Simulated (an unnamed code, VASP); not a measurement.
## One calculation of AlNi3, two programs

```
Al Ni
1.0
     3.56771    0.00000    0.00000
     0.00000    3.56771    0.00000
     0.00000    0.00000    3.56771
Al Ni
1 3
Direct
  0.00000 0.00000 0.00000
  0.00000 0.50000 0.50000
  0.50000 0.50000 0.00000
  0.50000 0.00000 0.50000
```

Alike in both runs: functional PBE; k mesh 6 × 6 × 6; occupations gaussian, width 0.1 eV; collinear spin.

The unnamed code relaxed the structure, and its values are those at the end. VASP's run is a single point on that final structure, the one shown.

|  | VASP | unnamed code |
| --- | --- | --- |
| version | VASP 6.6.1 | unnamed code |
| potentials or method | VASP PAW PBE potentials, release 64 (Al, Ni), cutoff 520 eV | scalar-relativistic, plane waves, PAW |
| valence electrons in the cell | 33 | 57 |

|  | VASP | unnamed code | unnamed code less VASP |
| --- | --- | --- | --- |
| gap on the k mesh at the Fermi level (eV) | none | none | - |
| pressure (GPa) | -0.2 | -0.1 | +0.04 |
| net moment per atom (μB) | 0.18 | 0.18 | +0.002 |
| size of the moment on the site where the two differ most (μB) | 0.26 | 0.28 | +0.015 |

Site moments also hang on the region over which each program counts them. A gap of «none» marks a metal or a gap that the smearing closes. With one functional, cell and mesh, what is left measures potentials, basis and numerics. VASP's potentials hold 33 valence electrons a cell and the unnamed code's 57, so a difference there can come from the potentials and not from the codes.

Time and hardware:

- unnamed code: 32 s of wall time on 1 thread of an Arm Neoverse V1, started by `dft run input.yaml --threads 1 --pin off --max-ram 2560MiB --backend cpu --events-out ev --progress --plain --runs-dir out`.

Each time is that of a single run on a host shared with other jobs, which can slow it. The unnamed code's time covers its whole relaxation, of 5 steps. The unnamed code was a development build. These times show the scale of the cost.
